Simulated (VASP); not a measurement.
Input of a VASP 6.6.1 run:

Contents of INCAR:

```
SYSTEM = InSe
ALGO = Normal
EDIFF = 1E-6
ENCUT = 520
ISIF = 2
ISMEAR = -1
LASPH = .True.
LCHARG = .True.
LELF = .True.
LREAL = .False.
LVHAR = .True.
LWAVE = .False.
NBANDS = 27
NELM = 60
PREC = Accurate
SIGMA = 0.05
```

File KPOINTS:

```
k-points
0
Gamma
  7 7 6
  0 0 0
```

File POSCAR:

```
InSe
1.0
    5.7872883920     -2.0408589492      0.0000000000
    5.7872883920      2.0408589492      0.0000000000
   -1.7116673433      0.0000000000      4.7393244240
In Se
2 2
Direct
    0.8882032500      0.8882032500      0.0468413600
    0.1117967500      0.1117967500      0.9531586400
    0.6609275900      0.6609275900      0.6689556200
    0.3390724100      0.3390724100      0.3310443800
```

Potentials or basis: VASP PAW LDA potentials, release 64 (In_d, Se).

The run is started by

```bash
$ cat potpaw_LDA.64/In_d/POTCAR potpaw_LDA.64/Se/POTCAR > POTCAR
$ mpirun -np 1 vasp_std > vasp.out
```

Question: Estimate the pressure.

Answer: -1.7 GPa.

Question: Estimate the band gap on the k mesh.

Answer: 1.04 eV (least direct gap 1.14 eV).

Question: Estimate the largest force.

Answer: 0.086 eV/Å.

Forces on the atoms (eV/Å):
```
In   0.029  0.000 -0.012
In  -0.029  0.000  0.012
Se   0.012  0.000 -0.086
Se  -0.012  0.000  0.086
```

Caveat: spin-orbit coupling is left out, which moves the levels of the heavy elements. A k mesh can miss the band edges.

The LDA single point behind this (4 atoms in its input) needed 6.7 min of wall time on one MPI rank of virtual AMD Turin. The host was shared with other jobs, which can slow a run.
